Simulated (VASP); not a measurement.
# Al2B3N5 (Cm) in VASP: a series of runs, part 2 of 2

VASP 6.6.1. The steps go on from the part before.

## 3. Single point, PBE

This run uses another cell than the first one, of 10.89 Å³/atom.

File INCAR:

```
ALGO = Normal
EDIFF = 1E-6
ENCUT = 520
GGA = PE
ISIF = 2
ISMEAR = 0
LASPH = T
LCHARG = F
LREAL = F
LWAVE = F
NBANDS = 31
NELM = 100
PREC = Accurate
SIGMA = 0.1
```

File KPOINTS:

```
k-points
0
Gamma
  4 4 6
```

File POSCAR:

```
Al2B3N5
1.0
    2.3191602932     -7.0804407282     -0.1286405770
    2.3191602932      7.0804407282     -0.1286405770
   -1.7463352478      0.0000000000      3.4117413823
Al B N
2 3 5
Direct
    0.5942662104      0.2032422708      1.0123840511
    0.2032422708      0.5942662104      1.0123840511
    0.8099246521      0.9844682243      0.9971749263
    0.3894889569      0.3894889569      1.0006093116
    0.9844682243      0.8099246521      0.9971749263
    0.1290156902      0.2981109951      1.0017922771
    0.7170934848      0.7170934848      0.9971516377
    0.2981109951      0.1290156902      1.0017922771
    0.9513474922      0.5852070732      0.9830158709
    0.5852070732      0.9513474922      0.9830158709
```

Potentials or basis: VASP PAW PBE potentials, release 64 (Al, B, N).

Run with:

```sh
> cat potpaw_PBE.64/Al/POTCAR potpaw_PBE.64/B/POTCAR potpaw_PBE.64/N/POTCAR > POTCAR
> mpirun -np 1 vasp_std > vasp.out
```

OUTCAR:

```text
EDIFF = 1E-6
   ENCUT = 520
   GGA = PE
   ISIF = 2
   ISMEAR = 0
   LASPH = T
   LREAL = F
   NELM = 100
   PREC = Accurate

 ion  position               nearest neighbor table
   1  0.594  0.203  0.012-   8 1.78   9 1.78  10 1.81   5 2.76   2 2.79   2 2.79
   2  0.203  0.594  0.012-   6 1.78  10 1.78   9 1.81   3 2.76   1 2.79   1 2.79
   3  0.810  0.984  0.997-   6 1.46  10 1.47   7 1.49   2 2.76
   4  0.389  0.389  0.001-   6 1.45   8 1.45   7 1.53
   5  0.984  0.810  0.997-   8 1.46   9 1.47   7 1.49   1 2.76
   6  0.129  0.298  0.002-   4 1.45   3 1.46   2 1.78
   7  0.717  0.717  0.997-   3 1.49   5 1.49   4 1.53
[... 1039 lines left out ...]
  external PRESSURE =      -1.2477012 kB  Pullay stress =       0.0000000 kB

 VOLUME and BASIS-vectors are now :
 -----------------------------------------------------------------------------
  energy-cutoff  :      520.00
  volume of cell :      108.86
      direct lattice vectors                 reciprocal lattice vectors
     2.319160293 -7.080440728 -0.128640577     0.221895368 -0.070617073  0.113579448
     2.319160293  7.080440728 -0.128640577     0.221895368  0.070617073  0.113579448
    -1.746335248  0.000000000  3.411741382     0.016733243  0.000000000  0.301670536

 POSITION                                       TOTAL-FORCE (eV/Angst)
 -----------------------------------------------------------------------------------
      1.82792     -2.76862     -0.06034        -0.013506      0.004297      0.002829
      1.82792      2.76862     -0.06034        -0.013506     -0.004297      0.002829
      2.42008      1.23585      3.17127         0.001699     -0.011840     -0.034009
      1.80551      0.00000     -0.09813        -0.005877      0.000000      0.018879
      2.42008     -1.23585      3.17127         0.001699      0.011840     -0.034009
      0.98745      1.19727     -0.04883         0.004388      0.013051     -0.002006
      1.58475      0.00000      3.21753         0.016301      0.000000      0.033878
      0.98745     -1.19727     -0.04883         0.004388     -0.013051     -0.002006
      1.84684     -2.59244      3.15613         0.002207     -0.049609      0.006807
      1.84684      2.59244      3.15613         0.002207      0.049609      0.006807
 -----------------------------------------------------------------------------------
    total drift:                               -0.000601      0.000000      0.000032

  FREE ENERGIE OF THE ION-ELECTRON SYSTEM (eV)
  ---------------------------------------------------
  free  energy   TOTEN  =       -79.0748264095 eV

  energy  without entropy=      -79.0748264095  energy(sigma->0) =      -79.07482641
```

OSZICAR:

```text
N       E                     dE             d eps       ncg     rms          rms(c)
DAV:   1     0.162039821046E+03    0.16204E+03   -0.19333E+04  2108   0.116E+03
DAV:   2    -0.762351577490E+02   -0.23827E+03   -0.22890E+03  2695   0.256E+02
DAV:   3    -0.906071987823E+02   -0.14372E+02   -0.14297E+02  2649   0.666E+01
DAV:   4    -0.907854581759E+02   -0.17826E+00   -0.17815E+00  2688   0.804E+00
DAV:   5    -0.907882246381E+02   -0.27665E-02   -0.27662E-02  2739   0.971E-01    0.191E+01
DAV:   6    -0.795872759280E+02    0.11201E+02   -0.37147E+01  2514   0.284E+01    0.771E+00
DAV:   7    -0.792241948775E+02    0.36308E+00   -0.13665E+00  2584   0.656E+00    0.493E+00
DAV:   8    -0.790755710713E+02    0.14862E+00   -0.50547E-01  2649   0.387E+00    0.889E-01
DAV:   9    -0.790726573065E+02    0.29138E-02   -0.37467E-02  2646   0.139E+00    0.429E-01
DAV:  10    -0.790743115180E+02   -0.16542E-02   -0.11394E-02  2755   0.653E-01    0.229E-01
DAV:  11    -0.790746694138E+02   -0.35790E-03   -0.25413E-03  2669   0.371E-01    0.792E-02
DAV:  12    -0.790748032226E+02   -0.13381E-03   -0.44885E-04  2571   0.139E-01    0.312E-02
DAV:  13    -0.790748251389E+02   -0.21916E-04   -0.14591E-04  2794   0.716E-02    0.144E-02
DAV:  14    -0.790748261204E+02   -0.98149E-06   -0.15254E-05  2579   0.276E-02    0.142E-02
DAV:  15    -0.790748264095E+02   -0.28912E-06   -0.48028E-06  2535   0.112E-02
   1 F= -.79074826E+02 E0= -.79074826E+02  d E =-.130301E-10
```

stdout:

```text
POSCAR found type information on POSCAR AlB N
 POSCAR found :  3 types and      10 ions
 scaLAPACK will be used
 LDA part: xc-table for (Slater+PW92), standard interpolation
 POSCAR, INCAR and KPOINTS ok, starting setup
 FFT: planning ... GRIDC
 FFT: planning ... GRID_SOFT
 FFT: planning ... GRID
 WAVECAR not read
 entering main loop
```

Run time: 81 s. Hardware: 1 thread of AMD EPYC 9R45 (Zen 5), shared host; peak memory 0.29 GiB.

Results:

| Property | Result |
| --- | --- |
| Free energy | -79.0748 eV |
| Pressure | -0.1 GPa |
| Largest force | 0.050 eV/Å |
| Band gap on the k mesh | 2.66 eV (least direct gap 3.26 eV) |

Forces in eV/Å, atoms in the order of the input:
```
Al  -0.014  0.004  0.003
Al  -0.014 -0.004  0.003
B    0.002 -0.012 -0.034
B   -0.006  0.000  0.019
B    0.002  0.012 -0.034
N    0.004  0.013 -0.002
N    0.016  0.000  0.034
N    0.004 -0.013 -0.002
N    0.002 -0.050  0.007
N    0.002  0.050  0.007
```

Levels at points of the mesh, in eV from the valence-band top:
| k point | band 17 | band 18 | band 19 | band 20 | band 21 | band 22 | band 23 | band 24 |
| --- | --- | --- | --- | --- | --- | --- | --- | --- |
| (0.00, 0.00, 0.00) | -1.27 | -1.09 | -0.61 | -0.60 | 2.66 | 3.61 | 4.68 | 5.48 |
| (0.50, 0.00, 0.00) | -1.94 | -1.32 | -1.02 | -0.64 | 4.10 | 4.59 | 5.80 | 6.39 |
| (0.50, 0.50, 0.00) | -1.54 | -1.47 | -0.41 | -0.30 | 3.18 | 3.40 | 4.61 | 4.96 |
| (0.00, 0.00, 0.50) | -1.31 | -1.14 | -0.02 | 0.00 | 4.53 | 5.93 | 5.95 | 6.58 |
| (0.50, 0.00, 0.50) | -2.09 | -1.60 | -1.40 | -1.10 | 3.56 | 4.51 | 5.78 | 6.66 |
| (0.50, 0.50, 0.50) | -1.56 | -1.12 | -0.78 | -0.06 | 4.27 | 5.10 | 5.39 | 6.90 |

A k mesh can miss the band edges.

## 4. Single point, PBE

This run uses another cell than the first one, of 10.81 Å³/atom.

File INCAR:

```
SYSTEM = Al2B3N5
ALGO = Normal
EDIFF = 1E-6
ENCUT = 520
GGA = PE
ISIF = 2
ISMEAR = 0
LASPH = .True.
LCHARG = .False.
LREAL = .False.
LWAVE = .False.
NBANDS = 31
NELM = 80
PREC = Accurate
SIGMA = 0.02
```

File KPOINTS:

```
k-points
0
Gamma
  6 6 8
  0 0 0
```

File POSCAR:

```
Al2B3N5
1.0
    2.3202260988     -7.0854550872     -0.0128625464
    2.3202260988      7.0854550872     -0.0128625464
   -1.9488581004      0.0000000000      3.2985829040
Al B N
2 3 5
Direct
    0.7963019810      0.4054243124      0.9858959938
    0.4054243124      0.7963019810      0.9858959938
    0.0158552389      0.1903243368      0.0036022145
    0.6106139484      0.6106139484      0.9995693904
    0.1903243368      0.0158552389      0.0036022145
    0.7021478817      0.8711111215      0.9990294232
    0.2825257494      0.2825257494      0.0023049083
    0.8711111215      0.7021478817      0.9990294232
    0.4148941248      0.0486362550      0.0172876191
    0.0486362550      0.4148941248      0.0172876191
```

Run with:

```sh
> cat potpaw_PBE.64/Al/POTCAR potpaw_PBE.64/B/POTCAR potpaw_PBE.64/N/POTCAR > POTCAR
> mpirun -np 1 vasp_std > vasp.out
```

Run time: 3.3 min. Hardware: 1 thread of AMD EPYC 9R45 (Zen 5), shared host; peak memory 0.4 GiB.

Results (log left out):

- Free energy: -79.0761 eV
- Pressure: 0.0 GPa
- Largest force: 0.020 eV/Å
- Band gap on the k mesh: 2.65 eV (least direct gap 3.27 eV)

Forces in eV/Å, atoms in the order of the input:
```
Al  -0.001 -0.008  0.001
Al  -0.001  0.008  0.001
B    0.003  0.003  0.002
B   -0.019  0.000 -0.004
B    0.003 -0.003  0.002
N    0.000  0.015  0.000
N    0.006  0.000  0.001
N    0.000 -0.015  0.000
N    0.004 -0.020 -0.002
N    0.004  0.020 -0.002
```

Stress tensor (GPa, compression positive):
```
 0.10  0.00 -0.01
 0.00 -0.04  0.00
-0.01  0.00 -0.16
```

Levels at points of the mesh, in eV from the valence-band top:
```csv
k point,band 16,band 17,band 18,band 19,band 20,band 21,band 22,band 23,band 24,band 25
"(0.00, 0.00, 0.00)",-1.38,-1.30,-1.10,-0.64,-0.62,2.65,3.55,4.65,5.43,6.38
"(0.50, 0.00, 0.00)",-2.17,-1.96,-1.34,-1.06,-0.68,4.05,4.57,5.81,6.40,6.59
"(0.50, 0.50, 0.00)",-1.85,-1.59,-1.49,-0.45,-0.34,3.17,3.35,4.60,4.92,5.50
"(0.00, 0.00, 0.50)",-3.05,-1.34,-1.15,0.00,0.00,4.55,5.94,5.96,6.59,6.86
"(0.50, 0.00, 0.50)",-2.43,-2.11,-1.61,-1.42,-1.12,3.56,4.50,5.75,6.64,6.90
"(0.50, 0.50, 0.50)",-1.96,-1.58,-1.15,-0.81,-0.05,4.30,5.14,5.37,6.96,7.46
```

A k mesh can miss the band edges.

## 5. Relaxation of cell and atoms, PBE

File INCAR:

```
SYSTEM = Al2B3N5
ALGO = Normal
EDIFF = 1E-7
EDIFFG = -0.04
ENCUT = 600
GGA = PE
IBRION = 2
ISIF = 3
ISMEAR = 0
LASPH = .True.
LCHARG = .False.
LREAL = .False.
LWAVE = .False.
NELM = 100
NSW = 90
PREC = Accurate
SIGMA = 0.1
```

File KPOINTS:

```
k-points
0
Gamma
  4 4 6
  0 0 0
```

File POSCAR:

```
Al2B3N5
1.0
    2.2750511300     -6.5675069000      0.0000000000
    2.2750511300      6.5675069000      0.0000000000
   -1.5167007500      0.0000000000      3.5411052500
Al B N
2 3 5
Direct
    0.5996712200      0.1996712200      0.9990136600
    0.1996712200      0.5996712200      0.9990136600
    0.7996712200      0.9996712200      0.9990136600
    0.3996712200      0.3996712200      0.9990136600
    0.9996712200      0.7996712200      0.9990136600
    0.1327617900      0.3327617900      0.9982853800
    0.7327617900      0.7327617900      0.9982853800
    0.3327617900      0.1327617900      0.9982853800
    0.9327617900      0.5327617900      0.9982853800
    0.5327617900      0.9327617900      0.9982853800
```

Run with:

```sh
> cat potpaw_PBE.64/Al/POTCAR potpaw_PBE.64/B/POTCAR potpaw_PBE.64/N/POTCAR > POTCAR
> mpirun -np 1 vasp_std > vasp.out
```

Run time: 40 min. Hardware: 1 thread of AMD EPYC 9R45 (Zen 5), shared host; peak memory 0.36 GiB.

It converged, with:

```
Free energy                           : -79.0832 eV
Relaxed volume                        : 10.86 Å³/atom
Relaxed cell                          : a = 7.460 Å, b = 7.460 Å, c = 3.901 Å, α = 99.53°, β = 99.53°, γ = 143.78°
Space group after relaxing (to 0.1 Å) : Cm (No. 8)
Pressure after relaxing               : 0.0 GPa
Largest force after relaxing          : 0.036 eV/Å
Band gap on the k mesh                : 2.62 eV (least direct gap 3.30 eV)
```

Forces on the atoms (eV/Å):
```
Al   0.023  0.010  0.022
Al   0.023 -0.010  0.022
B    0.010 -0.034 -0.005
B   -0.010  0.000 -0.022
B    0.010  0.034 -0.005
N   -0.013  0.019 -0.012
N    0.009  0.000 -0.028
N   -0.013 -0.019 -0.012
N   -0.019 -0.004  0.020
N   -0.019  0.004  0.020
```

Stress tensor (GPa, compression positive):
```
-0.06  0.00  0.02
 0.00 -0.09  0.00
 0.02  0.00  0.01
```

Final structure:
```
Al B N
1.0
     2.31207   -7.09027   -0.17857
     2.31207    7.09027   -0.17857
    -1.81788    0.00000    3.45192
Al B N
2 3 5
Direct
  0.58923 0.19831 0.00253
  0.19831 0.58923 0.00253
  0.81059 0.98515 0.99882
  0.39157 0.39157 0.00451
  0.98515 0.81059 0.99882
  0.13042 0.29928 0.00372
  0.71965 0.71965 0.00244
  0.29928 0.13042 0.00372
  0.95209 0.58587 0.98470
  0.58587 0.95209 0.98470
```

Levels at points of the mesh, in eV from the valence-band top:
```csv
k point,band 17,band 18,band 19,band 20,band 21,band 22,band 23,band 24
"(0.00, 0.00, 0.00)",-1.34,-1.14,-0.70,-0.68,2.62,3.48,4.60,5.38
"(0.50, 0.00, 0.00)",-2.04,-1.39,-1.17,-0.78,3.96,4.56,5.74,6.37
"(0.50, 0.50, 0.00)",-1.65,-1.53,-0.49,-0.39,3.15,3.29,4.55,4.83
"(0.00, 0.00, 0.50)",-1.39,-1.18,0.00,0.00,4.58,5.94,5.96,6.61
"(0.50, 0.00, 0.50)",-2.13,-1.56,-1.44,-1.09,3.62,4.50,5.75,6.53
"(0.50, 0.50, 0.50)",-1.62,-1.16,-0.83,-0.04,4.31,5.14,5.37,6.98
```

## 6. The runs side by side

| task | cell | k mesh | cutoff (eV) | smearing | gap on the mesh (eV) | pressure (GPa) | largest force (eV/Å) |
| --- | --- | --- | --- | --- | --- | --- | --- |
| single point | a = 6.950, b = 6.950, c = 3.852 Å, angles 97.4, 97.4, 141.8°, 10 atoms, atomic positions A | 4 × 4 × 6 | 520 | gaussian 0.1 eV | 3.53 | 49.7 | 14.40 |
| single point | a = 7.452, b = 7.452, c = 3.833 Å, angles 99.0, 99.0, 143.7°, 10 atoms, atomic positions B | 4 × 4 × 6 | 520 | gaussian 0.1 eV | 2.66 | -0.1 | 0.05 |
| single point | a = 7.456, b = 7.456, c = 3.831 Å, angles 99.2, 99.2, 143.7°, 10 atoms, atomic positions C | 6 × 6 × 8 | 520 | gaussian 0.02 eV | 2.65 | 0.0 | 0.02 |
| relaxation of cell and atoms | relaxed from a = 6.950, b = 6.950, c = 3.852 Å, angles 97.4, 97.4, 141.8°, 10 atoms, atomic positions A | 4 × 4 × 6 | 600 | gaussian 0.1 eV | 2.62 | 0.0 | 0.04 |

Alike in all rows: level PBE; potentials or basis VASP PAW PBE potentials, release 64 (Al, B, N); no spin polarisation.

Caveats: the stress differs along the axes, from 1 to 75 GPa (at least some runs); forces of over 1 eV/Å act on the atoms, so gaps and moduli don't describe the material at rest (at least some runs).

Absolute energies hang on the potentials; compare differences alone.
